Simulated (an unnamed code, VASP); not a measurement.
**One calculation of AlB2N3, two programs**

```
Al B N
1.0
     4.66557    0.00025   -0.03397
     2.31606    4.05053    0.03374
    -0.02586    0.35462    7.02789
Al B N
2 4 6
Cartesian
  2.7522 3.6097 6.0552
  4.2036 0.7957 0.9725
  2.6953 0.9719 5.5565
  5.0705 2.3500 5.5565
  1.8853 2.0554 1.4712
  4.2604 3.4335 1.4711
  2.4675 0.7290 1.5310
  2.7979 3.2183 1.1038
  5.1227 2.2693 1.5338
  1.8331 2.1360 5.4938
  4.1579 1.1871 5.9238
  4.4883 3.6764 5.4967
```

Change from the starting cell: the structure that the rattled cell fell into.

Alike in both runs: functional PBE; k mesh 6 × 6 × 4; occupations gaussian, width 0.02 eV; no spin polarisation.

The unnamed code relaxed the structure, and its values are those at the end. VASP's run is a single point on that final structure, the one shown.

```csv
,VASP,unnamed code
version,VASP 6.6.1,unnamed code
potentials or method,"VASP PAW PBE potentials, release 64 (Al, B, N), cutoff 520 eV","scalar-relativistic, plane waves, PAW"
valence electrons in the cell,48,48
```

The unnamed code gave:

- gap on the k mesh at the Fermi level (eV): 3.71
- least direct gap on the mesh (eV): 3.71
- pressure (GPa): 0.0
- rms of the force components (eV/Å): 0.001

Problem. What did VASP give for the same quantities?

Solution. gap on the k mesh at the Fermi level (eV): 3.70; least direct gap on the mesh (eV): 3.70; pressure (GPa): 0.0; rms of the force components (eV/Å): 0.008.

Cost of the runs:

|  | unnamed code | VASP |
| --- | --- | --- |
| wall time | 294 s | not given |
| run on | 1 thread | 1 core |
| processor | Arm Neoverse V1 | Intel Xeon Platinum 8375C (Ice Lake) |
| launch command | `dft run input.yaml --threads 1 --pin off --max-ram 2560MiB --backend cpu --events-out ev --progress --plain --runs-dir out` | `mpirun -np 1 vasp_std > vasp.out` |

Each time is that of a single run on a shared host, so it is rough. The unnamed code's time covers its whole relaxation, of 12 steps. The unnamed code was a development build.
